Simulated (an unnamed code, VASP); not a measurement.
## Two plane-wave programs on AgCl

File INCAR:

```
SYSTEM = AgCl
PREC     = Accurate       ! precision mode
ENCUT    = 520            ! plane-wave cutoff, eV
EDIFF    = 1E-6           ! SCF threshold, eV
ISMEAR   = 0              ! smearing method
SIGMA    = 0.05           ! smearing width, eV
LREAL    = .False.        ! projectors in reciprocal space
LASPH    = .True.         ! aspherical terms in the spheres
NELM     = 80             ! most SCF steps
ALGO     = Normal         ! electronic algorithm
ISIF     = 2              ! what is computed and relaxed
LWAVE    = .False.        ! write WAVECAR
LCHARG   = .True.         ! write CHGCAR
GGA      = PE             ! functional
LELF     = .True.         ! ELF
LVHAR    = .True.       
NBANDS   = 16             ! bands
```

KPOINTS

```
regular mesh
0
Gamma
  8 8 8
  0 0 0
```

Contents of POSCAR:

```
AgCl
1.0
    0.0000000000      2.7731500000      2.7731500000
    2.7731500000      0.0000000000      2.7731500000
    2.7731500000      2.7731500000      0.0000000000
Ag Cl
1 1
Direct
    0.3782972432      0.5405675856      0.4594324144
    0.0000000000      0.0000000000      0.0000000000
```

Input for the unnamed code:

```yaml
crystal:
  lattice:
    - [0.0, 2.77315, 2.77315]
    - [2.77315, 0.0, 2.77315]
    - [2.77315, 2.77315, 0.0]
  atoms:
    - { symbol: Ag, position: [0.3782972432, 0.5405675856, 0.4594324144] }
    - { symbol: Cl, position: [0.0, 0.0, 0.0] }
basis:
  ecutwfc: 420
kpoints:
  mp_grid: { grid: [8, 8, 8] }
hamiltonian:
  xc: pbe
scf:
  occupations: { method: gaussian, width: 0.05 }
output:
  forces: true
  stress: true
  eigenvalues: true
```

Alike in both runs: task single point; functional PBE; k mesh 8 × 8 × 8; occupations gaussian, width 0.05 eV; no spin polarisation.

|  | VASP | unnamed code |
| --- | --- | --- |
| version | VASP 6.6.1 | unnamed code |
| potentials or method | VASP PAW PBE potentials, release 64 (Ag, Cl) | scalar-relativistic, plane waves, PAW |
| plane-wave cutoff (eV) | 520 | 420 |
| valence electrons in the cell | 18 | 26 |

VASP gave:

```
gap on the k mesh at the Fermi level (eV)                     : 0.91
least direct gap on the mesh (eV)                             : 1.76
pressure (GPa)                                                : 6.2
traceless stress, the component that is largest in VASP (GPa) : 6.96
rms of the force components (eV/Å)                            : 0.729
```

Q: Estimate the unnamed code's values.

A: gap on the k mesh at the Fermi level (eV): 0.91; least direct gap on the mesh (eV): 1.76; pressure (GPa): 6.3; traceless stress, the component that is largest in VASP (GPa): 7.00; rms of the force components (eV/Å): 0.734.

Atom by atom the forces differ by 0.005 eV/Å (rms over components). VASP's potentials hold 18 valence electrons a cell and the unnamed code's 26, so a difference there can come from the potentials and not from the codes.

How long it took:

- unnamed code: 11 s of wall time on 1 thread (processor not recorded), started by `dft run input.yaml --threads 1 --pin off --max-ram 1228MiB --backend cpu --events-out ev --progress --plain --runs-dir out`.

Each time is that of a single run on a host shared with other jobs, which can slow it. A time includes anything else that the run computed. The unnamed code was a development build.
